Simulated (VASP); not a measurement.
AgI: elastic constants with LDA

The system is AgI.

```
CELL_PARAMETERS angstrom
0.00000 2.96134 2.96134
2.96134 0.00000 2.96134
2.96134 2.96134 0.00000
ATOMIC_POSITIONS crystal
Ag 0.00000 0.00000 0.00000
I 0.75000 0.75000 0.75000
```

| Item | Value |
| --- | --- |
| Program | VASP 6.6.1 |
| Task | elastic constants |
| Functional | LDA |
| Potentials or basis | VASP PAW LDA potentials, release 64 (Ag, I) |
| Cutoff | 500 eV |
| k mesh | 6 × 6 × 6 |
| Occupations | gaussian, width 0.01 eV |
| Spin | no spin polarisation |
| Dipole correction | no |
| Ions in elastic constants | relaxed |
| Further INCAR settings | ALGO = Normal; EDIFF = 1e-08; IBRION = 6; POTIM = 0.015; NSW = 1; ISIF = 3 |

```
Elastic constants C11, C12, C44                         : 103, 115, -11 GPa
Voigt bulk modulus                                      : 111 GPa
Highest phonon frequency at Γ, LO-TO splitting left out : 186 cm⁻¹
```

Phonon frequencies in cm⁻¹ (negative: imaginary):
```
              q point        frequencies
(0.000, 0.000, 0.000)  0 0 0 186 186 186
```

Elastic tensor in Voigt notation (GPa, in the Cartesian axes of the cell as first typed):
```
103 115 115   0   0   0
115 103 115   0   0   0
115 115 103   0   0   0
  0   0   0 -11   0   0
  0   0   0   0 -11   0
  0   0   0   0   0 -11
```

Clamped-ion elastic tensor (GPa):
```
103 115 115   0   0   0
115 103 115   0   0   0
115 115 103   0   0   0
  0   0   0  80   0   0
  0   0   0   0  80   0
  0   0   0   0   0  80
```

Wall time 120 s on 1 thread of Intel(R) Xeon(R) 6975P-C (Granite Rapids), with other jobs on the host, peak memory 0.22 GiB.

Pressure term: the cell is under a pressure of 15.0 GPa, the mean of the first three numbers on OUTCAR's first "in kB" line. By convention, VASP's IBRION = 6 tables give the curvature of the energy in logarithmic strain, while the moduli and stability follow from the slopes of stress against strain. In a stressed cell the two differ by the pressure in the nine constants of the upper-left block (C11, C12, …, C33). So 15.0 GPa was added to those nine, and the others, such as C44, are unchanged. That makes C11 103 GPa in place of 88, and the Voigt bulk modulus 111 GPa in place of 96.

Caveat: the cell is under stress, which shifts elastic constants; the elastic tensor has a negative eigenvalue, so either the cell is unstable as it stands or the mesh is too thin.
